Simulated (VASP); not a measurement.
SiO2, 6 atoms in the cell. The structure is tetragonal, space group I-42d (No. 122). The conventional cell has a = 4.727 Å, b = 4.727 Å, c = 7.286 Å, α = 90.00°, β = 90.00°, γ = 90.00°. Within 2.1 Å of Si (site symmetry -4) lie 4 O at 1.61 Å. O (site symmetry 2) has 2 Si at 1.61 Å within 2.1 Å. 

| Quantity | Value |
| --- | --- |
| Program | VASP 6.6.1 |
| Task | single point |
| Functional | r2SCAN |
| Potentials or basis | VASP PAW PBE potentials, release 64 (Si, O) |
| Cutoff | 520 eV |
| k mesh | 8 × 8 × 8 |
| Occupations | gaussian, width 0.02 eV |
| Spin | no spin polarisation |
| Dipole correction | no |
| Further INCAR settings | ALGO = Normal; EDIFF = 1e-06; NBANDS = 25 |

Potentials or basis: VASP PAW PBE potentials, release 64 (Si, O).

The run is started by

```sh
$ cat potpaw_PBE.64/Si/POTCAR potpaw_PBE.64/O/POTCAR > POTCAR
$ cp INCAR.step1 INCAR
$ mpirun -np 1 vasp_std > vasp.out
$ cp INCAR.step2 INCAR
$ mpirun -np 1 vasp_std > vasp.out
```

Hardware: 1 thread of Intel(R) Xeon(R) Platinum 8488C (Sapphire Rapids) (shared host).

Q: Estimate the wall time of this run.

A: Run time: 5.6 min on 1 thread of Intel(R) Xeon(R) Platinum 8488C (Sapphire Rapids), with other jobs on the host, peak memory 0.3 GiB. Counts: k points 59.
